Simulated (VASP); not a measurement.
Write the native input for VASP 6.6.1 that does the following.

```yaml
Task: single point
Functional: PBE
Potentials_or_basis: VASP PAW PBE potentials, release 64 (Ta_pv, Bi_d, O)
Cutoff: 600 eV
k_mesh: 5 × 5 × 3
Occupations: gaussian, width 0.2 eV
Spin: no spin polarisation
Dipole_correction: no
Further_INCAR_settings: ALGO = Normal; EDIFF = 1e-06; NBANDS = 34
```

The structure of TaBi2O2 lies in POSCAR:

```
TaBi2O2
1.0
    3.7809803091      0.0000000000      0.0000000000
   -1.8904901545      3.2744249989      0.0000000000
    0.0000000000      0.0000000000      7.5193495094
Ta Bi O
1 2 2
Direct
    0.0000000000      0.0000000000      0.0000000000
    0.3333333333      0.6666666667      0.2845842821
    0.6666666667      0.3333333333      0.7154157179
    0.3333333333      0.6666666667      0.5900868483
    0.6666666667      0.3333333333      0.4099131517
```

The cell was generated, and may not be a known phase.

The input as run:

INCAR

```
PREC = Accurate
ENCUT = 600
EDIFF = 1E-6
ISMEAR = 0
SIGMA = 0.2
LREAL = False
LASPH = True
NELM = 120
ALGO = Normal
ISIF = 2
LWAVE = False
LCHARG = False
GGA = PE
NBANDS = 34
GGA_COMPAT = False
```

KPOINTS

```
regular mesh
0
Gamma
  5 5 3
```

Potentials or basis: VASP PAW PBE potentials, release 64 (Ta_pv, Bi_d, O).

The run is started by

```bash
$ cat potpaw_PBE.64/Ta_pv/POTCAR potpaw_PBE.64/Bi_d/POTCAR potpaw_PBE.64/O/POTCAR > POTCAR
$ mpirun -np 1 vasp_std > vasp.out
```

Results of the run:

| Property | Result |
| --- | --- |
| Pressure | 0.1 GPa |
| Largest force | 0.114 eV/Å |
| Band gap on the k mesh | zero (an odd number of electrons rules out a gap without spin polarisation) |

Caveat: the k points lie up to 0.38 Å⁻¹ apart, too coarse for converged energies and pressures of a metal; spin-orbit coupling is left out, which moves the levels of the heavy elements.

Wall time 72 s on 1 thread of Intel Xeon 8481C, on a shared host, peak memory 0.24 GiB.
